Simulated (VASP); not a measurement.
Set up this calculation in VASP 6.6.1, as the native input.

```yaml
Task: single point
Functional: LDA
Potentials_or_basis: VASP PAW LDA potentials, release 64 (W_sv)
Cutoff: 500 eV
k_mesh: 14 × 14 × 14
Occupations: fermi-dirac, width 0.1 eV
Spin: no spin polarisation
Dipole_correction: no
Further_INCAR_settings: ALGO = Normal; EDIFF = 1e-06; NBANDS = 13
```

The structure of W lies in POSCAR:

```
W
1.0
   -1.6704297029      1.6704297029      1.4198652475
    1.6704297029     -1.6704297029      1.4198652475
    1.6704297029      1.6704297029     -1.4198652475
W
1
Direct
    0.0000000000      0.0000000000      0.0000000000
```

One way to write it, as run:

INCAR

```
SYSTEM = W
PREC = Accurate
ENCUT = 500
EDIFF = 1E-6
ISMEAR = -1
SIGMA = 0.1
LREAL = .FALSE.
LASPH = .TRUE.
NELM = 120
ALGO = Normal
ISIF = 2
LWAVE = .FALSE.
LCHARG = .FALSE.
NBANDS = 13
GGA_COMPAT = .FALSE.
```

KPOINTS

```
regular mesh
0
G
  14 14 14
  0 0 0
```

Potentials or basis: VASP PAW LDA potentials, release 64 (W_sv).

Command:

```console
$ cat potpaw_LDA.64/W_sv/POTCAR > POTCAR
$ mpirun -np 1 vasp_std > vasp.out
```

Results of the run:

```yaml
Pressure: -2.7 GPa
Band_gap_on_the_k_mesh: zero (bands 7 and 8 overlap by 6.41 eV)
```

Caveat: the stress differs along the axes, from -16 to 24 GPa; spin-orbit coupling is left out, which moves the levels of the heavy elements.

Run time: 48 s on 1 thread of Intel Xeon 8481C, on a shared host, peak memory 0.15 GiB.
